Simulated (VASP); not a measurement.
# Zr (P6_3/mmc) in VASP: single point with LDA

Aim: the single point of Zr with LDA.

Everything below comes from runs of VASP 6.6.1. Logs are shortened: lines on timing, memory, paths and dates and some standing lists are left out, and cuts for length are marked.

**1. The cell of the first run**

Symmetry: P6_3/mmc, No. 194, hexagonal system. The conventional cell has a = 3.143 Å, b = 3.143 Å, c = 5.092 Å, α = 90.00°, β = 90.00°, γ = 120.00°. Zr (site symmetry -6m2) has 12 Zr at 3.13 to 3.14 Å within 4.1 Å.

**2. Single point, LDA**

INCAR

```
PREC = Accurate
ENCUT = 500
EDIFF = 1E-6
ISMEAR = 0
SIGMA = 0.1
LREAL = False
LASPH = True
NELM = 120
ALGO = Normal
ISIF = 2
LWAVE = False
LCHARG = False
NBANDS = 19
GGA_COMPAT = False
```

KPOINTS

```
Automatic mesh
0
Gamma
  15 15 8
```

POSCAR

```
Zr
1.0
    3.1433764863      0.0000000000      0.0000000000
   -1.5716882432      2.7222438908      0.0000000000
    0.0000000000      0.0000000000      5.0918250854
Zr
2
Direct
    0.3333333333      0.6666666667      0.2500000000
    0.6666666667      0.3333333333      0.7500000000
```

Potentials or basis: VASP PAW LDA potentials, release 64 (Zr_sv).

Command:

```sh
$ cat potpaw_LDA.64/Zr_sv/POTCAR > POTCAR
$ mpirun -np 1 vasp_std > vasp.out
```

OUTCAR:

```text
PREC = Accurate
   ENCUT = 500
   EDIFF = 1E-6
   ISMEAR = 0
   LREAL = False
   LASPH = True
   NELM = 120
   ISIF = 2

 ion  position               nearest neighbor table
   1  0.333  0.667  0.250-   2 3.13   2 3.13   2 3.13   2 3.13   2 3.13   2 3.13
   2  0.667  0.333  0.750-   1 3.13   1 3.13   1 3.13   1 3.13   1 3.13   1 3.13

  LATTYP: Found a hexagonal cell.
 ALAT       =     3.1433764863
 C/A-ratio  =     1.6198584890

  Lattice vectors:

 A1 = (   3.1433764863,   0.0000000000,   0.0000000000)
 A2 = (  -1.5716882432,   2.7222438908,   0.0000000000)
 A3 = (   0.0000000000,   0.0000000000,   5.0918250854)

Analysis of symmetry for initial positions (statically):
=====================================================================
 Subroutine PRICEL returns:
 Original cell was already a primitive cell.

 Routine SETGRP: Setting up the symmetry group for a
 hexagonal supercell.

 Subroutine GETGRP returns: Found 24 space group operations
 (whereof 12 operations were pure point group operations)
 out of a pool of 24 trial point group operations.

The static configuration has the point symmetry D_3d.
 The point group associated with its full space group is D_6h.

Analysis of symmetry for dynamics (positions and initial velocities):
=====================================================================
 Subroutine PRICEL returns:
 Original cell was already a primitive cell.

 Routine SETGRP: Setting up the symmetry group for a
 hexagonal supercell.

 Subroutine GETGRP returns: Found 24 space group operations
 (whereof 12 operations were pure point group operations)
 out of a pool of 24 trial point group operations.

The dynamic configuration has the point symmetry D_3d.
 The point group associated with its full space group is D_6h.

 Subroutine INISYM returns: Found 24 space group operations
 (whereof 12 operations are pure point group operations),
 and found     1 'primitive' translations

----------------------------------------------------------------------------------------

                                     Primitive cell

  volume of cell :      43.5709

  direct lattice vectors                    reciprocal lattice vectors
     3.143376486  0.000000000  0.000000000     0.318129249  0.183672007  0.000000000
    -1.571688243  2.722243891  0.000000000     0.000000000  0.367344015  0.000000000
[... 76 lines left out ...]
   PREC   = accura    normal or accurate (medium, high low for compatibility)
   ISTART =      0    job   : 0-new  1-cont  2-samecut
   ICHARG =      2    charge: 1-file 2-atom 10-const
   ISPIN  =      1    spin polarized calculation?
   LNONCOLLINEAR =      F non collinear calculations
   LSORBIT =      F    spin-orbit coupling
   LASPH  =      T    aspherical Exc in radial PAW
   ENCUT  =  500.0 eV  36.75 Ry    6.06 a.u.   5.73  5.73  9.28*2*pi/ulx,y,z
   NELM   =    120;   NELMIN=  2; NELMDL= -5     # of ELM steps
   EDIFF  = 0.1E-05   stopping-criterion for ELM
   LREAL  =      F    real-space projection
   EDIFFG = 0.1E-04   stopping-criterion for IOM
   NSW    =      0    number of steps for IOM
   IBRION =     -1    ionic relax: 0-MD 1-quasi-New 2-CG
   NFREE  =      0    steps in history (QN), initial steepest desc. (CG)
   ISIF   =      2    stress and relaxation
   ISYM   =      2    0-nonsym 1-usesym 2-fastsym
   POTIM  = 0.5000    time-step for ionic-motion
   TEBEG  =    0.0;   TEEND  =   0.0 temperature during run
   PSTRESS=    0.0 pullay stress
   NELECT =      24.0000    total number of electrons
   NUPDOWN=      -1.0000    fix difference up-down
   EMIN   =  10.00;   EMAX   =-10.00  energy-range for DOS
   EFERMI =   0.00;   METHOD = LEGACY
   ISMEAR =     0;   SIGMA  =   0.10  broadening in eV -4-tet -1-fermi 0-gaus
   EFERMI_NEDOS =   21; number of points for ismear=-14 and -15
   IALGO  =     38    algorithm
   IMIX   =      4    mixing-type and parameters
     AMIX     =   0.40;   BMIX     =  1.00
     AMIX_MAG =   1.60;   BMIX_MAG =  1.00
  volume/ion in A,a.u.               =      21.79       147.02
  Fermi-wavevector in a.u.,A,eV,Ry     =   1.341981  2.535976 24.502899  1.800912
  Thomas-Fermi vector in A             =   2.470171
   LORBIT       =      0    0 simple, 1 ext, 2 COOP (PROOUT), +10 PAW based schemes
   GGA     = CA    functional components
   LHFCALC =     F    Hartree Fock is set to
   AEXX    =    0.0000 exact exchange contribution
   IVDW    =     0    specifies the selected vdW correction
   LEPSILON=     F    determine dielectric tensor
   LRPA    =     F    only Hartree local field effects (RPA)
 non-spin polarized calculation
 Gauss-broadening in eV      SIGMA  =   0.10
  energy-cutoff  :      500.00
  volume of cell :       43.57
 maximum number of plane-waves:      1128
 NGX is ok and might be reduce to    24

 number of electron      23.9999999 magnetization

 Free energy of the ion-electron system (eV)
  ---------------------------------------------------
  ext. energy  EPLUGINS =         0.00000000
  ---------------------------------------------------
  free energy    TOTEN  =       -18.58957726 eV

  energy without entropy =      -18.57892373  energy(sigma->0) =      -18.58425050

 E-fermi :   9.5651     XC(G=0): -11.5998

 val. band max:        9.5624348817   @ k =   0.0667   0.0667   0.3750
 cond. band min:       9.5712010683   @ k =   0.4667   0.0000   0.0000
 fundamental gap:      0.0087661866
 Fermi energy:         9.5650875882

 k-point     1 :       0.0000    0.0000    0.0000
  band No.  band energies     occupation
      1     -38.8851      2.00000
      2     -38.6895      2.00000
      3     -17.6675      2.00000
      4     -16.5832      2.00000
      5     -16.5832      2.00000
      6     -16.4447      2.00000
[... 505 lines left out ...]
      6     -17.0261      2.00000
[... 11 lines left out ...]
     18      14.6383      0.00000
     19      16.5874      0.00000

 [... further k-points ...]
[... 5 lines left out ...]
  --------------------------------------------------------------------------------------
  -------------------------------------------------------------------------------------
  Total        0.0105812      0.0105812      0.0327441     -0.0000000     -0.0000000      0.0000000
  in kB        0.3890885      0.3890885      1.2040545     -0.0000000     -0.0000000      0.0000000
  external PRESSURE =       0.6607439 kB  Pullay stress =       0.0000000 kB

 VOLUME and BASIS-vectors are now :
 -----------------------------------------------------------------------------
  energy-cutoff  :      500.00
  volume of cell :       43.57
      direct lattice vectors                 reciprocal lattice vectors
     3.143376486  0.000000000  0.000000000     0.318129249  0.183672007  0.000000000
    -1.571688243  2.722243891  0.000000000     0.000000000  0.367344015  0.000000000
     0.000000000  0.000000000  5.091825085     0.000000000  0.000000000  0.196393235

 POSITION                                       TOTAL-FORCE (eV/Angst)
 -----------------------------------------------------------------------------------
     -0.00000      1.81483      1.27296         0.000000     -0.000000      0.000000
      1.57169      0.90741      3.81887        -0.000000      0.000000      0.000000
 -----------------------------------------------------------------------------------
    total drift:                               -0.000000      0.000000     -0.000000

  FREE ENERGIE OF THE ION-ELECTRON SYSTEM (eV)
  ---------------------------------------------------
  free  energy   TOTEN  =       -18.5895772639 eV

  energy  without entropy=      -18.5789237284  energy(sigma->0) =      -18.58425050
```

Run time: 50 s. Hardware: 1 thread of Intel Xeon 8481C, shared host; peak memory 0.2 GiB.

Results:

```yaml
Free_energy: -18.5896 eV
Pressure: 0.1 GPa
Band_gap_on_the_k_mesh: zero (bands 12 and 13 overlap by 1.35 eV)
```
